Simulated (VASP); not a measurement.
Write the native input for VASP 6.6.1 that does the following.

* Task: single point
* Functional: PBE
* Potentials or basis: VASP PAW PBE potentials, release 64 (Ti_sv, O)
* Cutoff: 600 eV
* k mesh: 6 × 6 × 8
* Occupations: gaussian, width 0.02 eV
* Spin: no spin polarisation
* Dipole correction: no
* Further INCAR settings: ALGO = Normal; EDIFF = 1e-06; NBANDS = 33

The structure of TiO2 lies in POSCAR:

```
TiO2
1.0
    4.6435105991      0.0000000000      0.0000000000
    0.0000000000      4.6435105991      0.0000000000
    0.0000000000      0.0000000000      2.9637112442
Ti O
2 4
Direct
    0.0000000000      0.0000000000      0.0000000000
    0.5000000000      0.5000000000      0.5000000000
    0.3051206009      0.3051206009      0.0000000000
    0.1948793991      0.8051206009      0.5000000000
    0.6948793991      0.6948793991      0.0000000000
    0.8051206009      0.1948793991      0.5000000000
```

One way to write it, as run:

INCAR

```
SYSTEM = TiO2
PREC     = Accurate       ! precision mode
ENCUT    = 600            ! plane-wave cutoff, eV
EDIFF    = 1E-6           ! SCF threshold, eV
ISMEAR   = 0              ! smearing method
SIGMA    = 0.02           ! smearing width, eV
LREAL    = .FALSE.        ! projectors in reciprocal space
LASPH    = .TRUE.         ! aspherical terms in the spheres
NELM     = 120            ! most SCF steps
ALGO     = Normal         ! electronic algorithm
ISIF     = 2              ! what is computed and relaxed
LWAVE    = .FALSE.        ! write WAVECAR
LCHARG   = .FALSE.        ! write CHGCAR
GGA      = PE             ! functional
NBANDS   = 33             ! bands
GGA_COMPAT= .FALSE.
```

KPOINTS

```
Automatic mesh
0
G
  6 6 8
  0 0 0
```

Potentials or basis: VASP PAW PBE potentials, release 64 (Ti_sv, O).

Launch:

```bash
$ cat potpaw_PBE.64/Ti_sv/POTCAR potpaw_PBE.64/O/POTCAR > POTCAR
$ mpirun -np 1 vasp_std > vasp.out
```

Results of the run:

- Pressure: 0.4 GPa
- Largest force: 0.026 eV/Å
- Band gap on the k mesh: 1.84 eV

It took 2.5 min on 1 thread of Intel Xeon 8481C, with other jobs on the host, peak memory 0.25 GiB.
